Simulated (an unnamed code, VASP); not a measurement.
Two plane-wave programs on Al2Cu

File INCAR:

```
SYSTEM = Al2Cu
  PREC = Accurate
  ENCUT = 520
  EDIFF = 1E-6
  ISMEAR = 0
  SIGMA = 0.15
  LREAL = .False.
  LASPH = .True.
  NELM = 80
  ALGO = Fast
  ISIF = 2
  LWAVE = .False.
  LCHARG = .True.
  GGA = PE
  LELF = .True.
  LVHAR = .True.
  NBANDS = 26
```

Contents of KPOINTS:

```
Automatic mesh
0
Gamma
  10 10 10
  0 0 0
```

The input POSCAR:

```
Al2Cu
1.0
   -3.0564000000      3.0564000000      2.5389500000
    3.0564000000     -3.0564000000      2.5389500000
    3.0564000000      3.0564000000     -2.5389500000
Al Cu
4 2
Direct
    0.1587211657      0.6587211657      0.8174423314
    0.6587211657      0.8412788343      0.5000000000
    0.8412788343      0.3412788343      0.1825576686
    0.3412788343      0.1587211657      0.5000000000
    0.7500000000      0.7500000000      0.0000000000
    0.2500000000      0.2500000000      0.0000000000
```

Input for the unnamed code:

```yaml
crystal:
  lattice:
    - [-3.0564, 3.0564, 2.53895]
    - [3.0564, -3.0564, 2.53895]
    - [3.0564, 3.0564, -2.53895]
  atoms:
    - { symbol: Al, position: [0.1587211657, 0.6587211657, 0.8174423314] }
    - { symbol: Al, position: [0.6587211657, 0.8412788343, 0.5] }
    - { symbol: Al, position: [0.8412788343, 0.3412788343, 0.1825576686] }
    - { symbol: Al, position: [0.3412788343, 0.1587211657, 0.5] }
    - { symbol: Cu, position: [0.75, 0.75, 0.0] }
    - { symbol: Cu, position: [0.25, 0.25, 0.0] }
basis:
  ecutwfc: 520.0
kpoints:
  mp_grid: { grid: [10, 10, 10] }
hamiltonian:
  xc: pbe
  pseudopotentials: { kind: paw, paw: { folder: soft_1 } }
scf:
  occupations: { method: gaussian, width: 0.15 }
output:
  forces: true
  stress: true
  eigenvalues: true
```

Alike in both runs: task single point; functional PBE; k mesh 10 × 10 × 10; occupations gaussian, width 0.15 eV; no spin polarisation.

|  | VASP | unnamed code |
| --- | --- | --- |
| version | VASP 6.6.1 | unnamed code |
| potentials or method | VASP PAW PBE potentials, release 64 (Al, Cu) | scalar-relativistic, plane waves, PAW |
| plane-wave cutoff (eV) | 520 | 520 |
| valence electrons in the cell | 34 | 50 |

|  | VASP | unnamed code | unnamed code less VASP |
| --- | --- | --- | --- |
| gap on the k mesh at the Fermi level (eV) | none | none | - |
| pressure (GPa) | -4.9 | -5.1 | -0.15 |
| traceless stress, the component that is largest in VASP (GPa) | -1.84 | -1.88 | -0.040 |
| rms of the force components (eV/Å) | 0.040 | 0.041 | +0.0014 |

Atom by atom the forces differ by 0.001 eV/Å (rms over components). A gap of «none» marks a metal or a gap that the smearing closes. VASP's potentials hold 34 valence electrons a cell and the unnamed code's 50, so a difference there can come from the potentials and not from the codes.

How long it took:

- unnamed code: 4.2 s of wall time on 4 threads of an Intel Xeon 6975P-C (Granite Rapids), started by `dft run input.yaml --threads 4 --pin off --max-ram 8192MiB --backend cpu --events-out ev --progress --plain --runs-dir out`.

Each run was timed once on a host shared with other jobs, which can slow it. A run may also have computed things that aren't shown. The unnamed code was a development build. These times show the scale of the cost.
